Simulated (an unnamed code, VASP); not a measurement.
## Hg in VASP and in the unnamed code

The input INCAR:

```
SYSTEM = Hg
PREC = Accurate ; ENCUT = 500
EDIFF = 1E-7 ; ISMEAR = 0
SIGMA = 0.1 ; LREAL = .FALSE.
LASPH = .TRUE. ; NELM = 120
ALGO = Normal ; ISIF = 3
LWAVE = .FALSE. ; LCHARG = .FALSE.
GGA = PE ; IBRION = 2
NSW = 100 ; EDIFFG = -0.01
GGA_COMPAT = .FALSE. ; NELMIN = 4
```

File KPOINTS:

```
regular mesh
0
G
  14 14 14
  0 0 0
```

File POSCAR:

```
Hg
1.0
   -2.0584332789      2.0584332789      2.0584332789
    2.0584332789     -2.0584332789      2.0584332789
    2.0584332789      2.0584332789     -2.0584332789
Hg
1
Direct
    0.0000000000      0.0000000000      0.0000000000
```

Input for the unnamed code:

```yaml
crystal:
  lattice:
    - [-2.0584332789, 2.0584332789, 2.0584332789]
    - [2.0584332789, -2.0584332789, 2.0584332789]
    - [2.0584332789, 2.0584332789, -2.0584332789]
  atoms:
    - { symbol: Hg, position: [0.0, 0.0, 0.0] }
basis:
  ecutwfc: 420
kpoints:
  mp_grid: { grid: [14, 14, 14] }
hamiltonian:
  xc: pbe
scf:
  occupations: { method: gaussian, width: 0.1 }
output:
  forces: true
  stress: true
  eigenvalues: true
relax:
  adjacent_minimum: "off"
  f_tol: 0.01
  max_steps: 80
  cell: { stress_tol: 0.05 }
```

Alike in both runs: task relaxation of cell and atoms; functional PBE; k mesh 14 × 14 × 14; occupations gaussian, width 0.1 eV; no spin polarisation.

```csv
,VASP,unnamed code
version,VASP 6.6.1,unnamed code
potentials or method,"VASP PAW PBE potentials, release 64 (Hg_sv_GW), cutoff 500 eV","scalar-relativistic, plane waves, PAW"
valence electrons in the cell,20,20
```

VASP gave:

| Quantity | Value |
| --- | --- |
| gap on the k mesh at the Fermi level, each at its own relaxed structure (eV) | none |
| relaxed volume (Å³/atom) | 28.96 |
| relaxed cell length with the largest relative difference (Å) | 3.351 |

Q: What did the unnamed code give for the same quantities?

A: gap on the k mesh at the Fermi level, each at its own relaxed structure (eV): none; relaxed volume (Å³/atom): 29.10; relaxed cell length with the largest relative difference (Å): 3.356.

A gap of «none» marks a metal or a gap that the smearing closes.

Neither program's run includes spin-orbit coupling. Noted on VASP's run: the volume moved by over 15 %.
